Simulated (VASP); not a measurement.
## Al9N: single point with PBEsol

Al9N, a slab with vacuum:

```
Al N
1.0
     2.83609    0.00000    0.00000
    -1.41804    2.45613    0.00000
     0.00000    0.00000   34.13783
Al N
9 1
Direct
  0.33333 0.66667 0.11717
  0.00000 0.00000 0.18544
  0.66667 0.33333 0.25371
  0.00000 0.00000 0.32197
  0.33333 0.66667 0.38967
  0.00000 0.00000 0.45733
  0.66667 0.33333 0.52607
  0.00000 0.00000 0.59418
  0.33333 0.66667 0.66313
  0.33333 0.16667 0.69121
```

- Program: VASP 6.6.1
- Task: single point
- Functional: PBEsol
- Potentials or basis: VASP PAW PBE potentials, release 64 (Al, N)
- Cutoff: 520 eV
- k mesh: 12 × 12 × 1
- Occupations: gaussian, width 0.1 eV
- Spin: no spin polarisation

```json
{
  "Largest force": "0.250 eV/Å",
  "Band gap on the k mesh": "zero (bands 16 and 17 overlap by 3.07 eV)"
}
```

Forces on the atoms (eV/Å):
```
Al  -0.001  0.000 -0.012
Al  -0.006 -0.004  0.036
Al   0.009  0.005 -0.032
Al  -0.004 -0.003  0.015
Al  -0.001  0.000 -0.040
Al   0.024  0.014  0.075
Al  -0.038 -0.022 -0.032
Al   0.025  0.015 -0.248
Al   0.013  0.007  0.185
N   -0.021 -0.012  0.053
```

Levels at points of the mesh, in eV from the Fermi level:
```csv
k point,band 13,band 14,band 15,band 16,band 17,band 18,band 19,band 20
"(0.00, 0.00, 0.00)",-0.78,-0.30,0.71,1.34,2.25,3.60,4.60,5.76
"(0.50, 0.00, 0.00)",-2.45,-2.20,-1.35,-1.34,-1.03,-0.75,0.06,0.36
"(0.00, 0.50, 0.00)",-2.49,-2.19,-1.75,-1.04,-0.55,-0.33,0.16,0.51
```

It took 17 min on 1 thread of Intel(R) Xeon(R) Platinum 8259CL CPU @ 2.50GHz (Skylake/Cascade Lake), with other jobs on the host, peak memory 0.5 GiB.

Caveat: the PAW data sets were made with another functional, which shifts forces and pressure a little.
